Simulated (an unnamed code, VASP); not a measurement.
**One calculation of Hf15Si16O64, two programs**

```
Hf Si O
1.0
    -6.64653    6.64653    6.01473
     6.64653   -6.64653    6.01473
     6.64653    6.64653   -6.01473
Hf Si O
15 16 64
Direct
  0.99996 0.00033 0.00041
  0.37829 0.13211 0.25392
  0.00000 0.00039 0.50040
  0.37399 0.12505 0.74970
  0.00177 0.50212 0.00039
  0.37515 0.62203 0.25389
  0.99996 0.50029 0.50038
  0.37824 0.62507 0.74689
  0.49814 0.99850 0.00041
  0.87541 0.12509 0.25110
  0.49998 0.00033 0.50040
  0.87525 0.12492 0.74970
  0.49996 0.50031 0.00040
  0.87523 0.62626 0.25107
  0.86824 0.62205 0.74694
  0.12429 0.37559 0.24945
  0.24972 0.25008 0.99991
  0.12554 0.37618 0.75067
  0.24972 0.25007 0.50043
  0.12555 0.87564 0.25014
  0.24998 0.75033 0.00039
  0.12464 0.87474 0.75065
  0.24972 0.75059 0.50040
  0.62472 0.37413 0.24948
  0.74994 0.25030 0.00037
  0.62614 0.37559 0.75129
  0.75024 0.25006 0.50041
  0.62418 0.87481 0.25018
  0.75024 0.75060 0.00095
  0.62471 0.87599 0.75134
  0.75030 0.75066 0.50041
  0.06508 0.15795 0.40788
  0.03374 0.37658 0.34231
  0.03376 0.19218 0.15792
  0.25146 0.15909 0.09116
  0.32305 0.22252 0.39956
  0.30525 0.46825 0.33786
  0.11484 0.46188 0.15369
  0.33925 0.43234 0.09113
  0.06740 0.16029 0.90815
  0.03418 0.37629 0.84212
  0.03588 0.19394 0.65812
  0.25007 0.15790 0.59291
  0.34031 0.24811 0.90816
  0.30740 0.46685 0.84638
  0.12052 0.46685 0.65949
  0.32311 0.42424 0.60135
  0.06740 0.66002 0.40783
  0.03586 0.87850 0.34270
  0.03419 0.69281 0.15865
  0.25186 0.65972 0.09287
  0.33924 0.74890 0.40766
  0.30739 0.96180 0.34133
  0.12050 0.96178 0.15444
  0.34057 0.93342 0.09289
  0.06687 0.65972 0.90791
  0.03847 0.87978 0.84634
  0.03846 0.69289 0.65943
  0.25143 0.66107 0.59314
  0.34056 0.74844 0.90789
  0.30744 0.96608 0.84214
  0.12178 0.96445 0.65811
  0.34029 0.93291 0.59297
  0.56799 0.15904 0.40766
  0.53217 0.36991 0.33791
  0.53840 0.19209 0.15375
  0.75362 0.16106 0.09330
  0.84002 0.24814 0.40787
  0.80813 0.46604 0.34233
  0.62371 0.46600 0.15794
  0.83921 0.43249 0.09328
  0.56776 0.16102 0.90746
  0.53427 0.37659 0.84283
  0.53427 0.19220 0.65843
  0.75218 0.16028 0.59295
  0.83921 0.24667 0.90746
  0.80819 0.46191 0.84706
  0.63038 0.46821 0.66292
  0.84123 0.43232 0.59316
  0.57608 0.67717 0.39948
  0.53350 0.87977 0.34135
  0.53355 0.69293 0.15455
  0.75220 0.66001 0.09268
  0.84240 0.75023 0.40788
  0.80642 0.96447 0.34273
  0.62400 0.96609 0.15867
  0.84004 0.93292 0.09266
  0.56798 0.66108 0.90972
  0.53841 0.88541 0.84708
  0.53209 0.69501 0.66292
  0.77784 0.67736 0.60131
  0.84121 0.74883 0.90967
  0.80811 0.96650 0.84283
  0.62369 0.96648 0.65843
  0.84236 0.93527 0.59289
```

Alike in both runs: functional PBE; k mesh 1 × 1 × 1; occupations fermi-dirac, width 0.01 eV; no spin polarisation.

The unnamed code relaxed the structure, and its values are those at the end. VASP's run is a single point on that final structure, the one shown.

```csv
,VASP,unnamed code
version,VASP 6.6.1,unnamed code
potentials or method,"VASP PAW PBE potentials, release 64 (Hf_pv, Si, O)",plane-wave PAW DFT
plane-wave cutoff (eV),520,420
valence electrons in the cell,598,838
```

```csv
,VASP,unnamed code,unnamed code less VASP
rms of the force components (eV/Å),0.086,0.002,-0.0838
```

VASP's potentials hold 598 valence electrons a cell and the unnamed code's 838, so a difference there can come from the potentials and not from the codes.

The k mesh is coarse, so the values compare programs but aren't converged. Neither program's run includes spin-orbit coupling.

How long it took:

- unnamed code: 14 s of wall time on 1 NVIDIA H100 GPU, with 4 threads of an AMD EPYC 7R13 (Zen 3).

Each run was timed once on a host shared with other jobs, which can slow it. The unnamed code's time covers its whole relaxation, of 5 steps. The unnamed code was a development build.
